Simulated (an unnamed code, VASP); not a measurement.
**One calculation of HfSi3B2, two programs**

```
Hf Si B
1.0
     5.06573    0.00000    0.00000
    -2.53287    4.38706    0.00000
     0.00000    0.00000    3.16826
Hf Si B
1 3 2
Direct
  0.00000 0.00000 0.00000
  0.50000 0.00000 0.50000
  0.50000 0.50000 0.50000
  0.00000 0.50000 0.50000
  0.33333 0.66667 0.00000
  0.66667 0.33333 0.00000
```

Alike in both runs: functional PBE; k mesh 6 × 6 × 6; occupations gaussian, width 0.1 eV; no spin polarisation.

The unnamed code relaxed the structure, and its values are those at the end. VASP's run is a single point on that final structure, the one shown.

|  | VASP | unnamed code |
| --- | --- | --- |
| version | VASP 6.6.1 | unnamed code |
| potentials or method | VASP PAW PBE potentials, release 64 (Hf_pv, Si, B) | scalar-relativistic, plane waves, PAW |
| plane-wave cutoff (eV) | 520 | 420 |
| valence electrons in the cell | 28 | 44 |

```tsv
	VASP	unnamed code	unnamed code less VASP
gap on the k mesh at the Fermi level (eV)	none	none	-
pressure (GPa)	-0.5	0.0	+0.42
```

A gap of «none» marks a metal or a gap that the smearing closes. VASP's potentials hold 28 valence electrons a cell and the unnamed code's 44, so a difference there can come from the potentials and not from the codes.

Spin-orbit coupling is off throughout.

Cost of the runs:

- unnamed code: 21 s of wall time on 1 thread of an Arm Neoverse V2, started by `dft run input.yaml --threads 1 --pin off --max-ram 2560MiB --backend cpu --events-out ev --progress --plain --runs-dir out`.

Each time is that of a single run on a host shared with other jobs, which can slow it. The unnamed code's time covers its whole relaxation, of 5 steps. The unnamed code was a development build. These times show the scale of the cost.
